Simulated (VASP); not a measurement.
**Re: single point with PBE**

Crystal: Re.

```xyz
2
Lattice="2.7468 0.0000 0.0000 -1.3734 2.3788 0.0000 0.0000 0.0000 4.4388" Properties=species:S:1:pos:R:3 pbc="T T T"
Re    0.0000    1.5859    1.1097
Re    1.3734    0.7929    3.3291
```

```
Program                : VASP 6.6.1
Task                   : single point
Functional             : PBE
Potentials or basis    : VASP PAW PBE potentials, release 64 (Re)
Cutoff                 : 520 eV
k mesh                 : 18 × 18 × 10
Occupations            : gaussian, width 0.1 eV
Spin                   : no spin polarisation
Dipole correction      : no
Further INCAR settings : ALGO = Normal; EDIFF = 1e-06; NBANDS = 14
```

| Property | Result |
| --- | --- |
| Pressure | 11.6 GPa |
| Band gap on the k mesh | zero (bands 7 and 8 overlap by 3.25 eV) |

Stress tensor (GPa, compression positive):
```
11.58  0.00  0.00
 0.00 11.58  0.00
 0.00  0.00 11.50
```

Levels at points of the mesh, in eV from the Fermi level:
| k point | band 3 | band 4 | band 5 | band 6 | band 7 | band 8 | band 9 | band 10 | band 11 | band 12 |
| --- | --- | --- | --- | --- | --- | --- | --- | --- | --- | --- |
| (0.00, 0.00, 0.00) | -1.61 | -1.60 | -1.60 | -0.75 | -0.75 | 0.21 | 0.21 | 0.65 | 3.44 | 3.44 |
| (0.50, 0.00, 0.00) | -5.34 | -1.96 | -1.72 | -1.39 | -0.60 | 4.07 | 4.48 | 4.62 | 6.20 | 7.22 |
| (0.00, 0.00, 0.50) | -2.41 | -2.41 | -1.73 | -1.73 | -1.73 | -1.73 | 2.62 | 2.62 | 2.62 | 2.62 |
| (0.50, 0.00, 0.50) | -4.17 | -4.17 | 0.41 | 0.41 | 0.97 | 0.97 | 4.39 | 4.39 | 4.89 | 4.89 |

Wall time 34 s on 1 thread of Intel(R) Xeon(R) 6975P-C (Granite Rapids), with other jobs on the host, peak memory 0.2 GiB.

Caveat: the cell stands under pressure; spin-orbit coupling is left out, which moves the levels of the heavy elements.
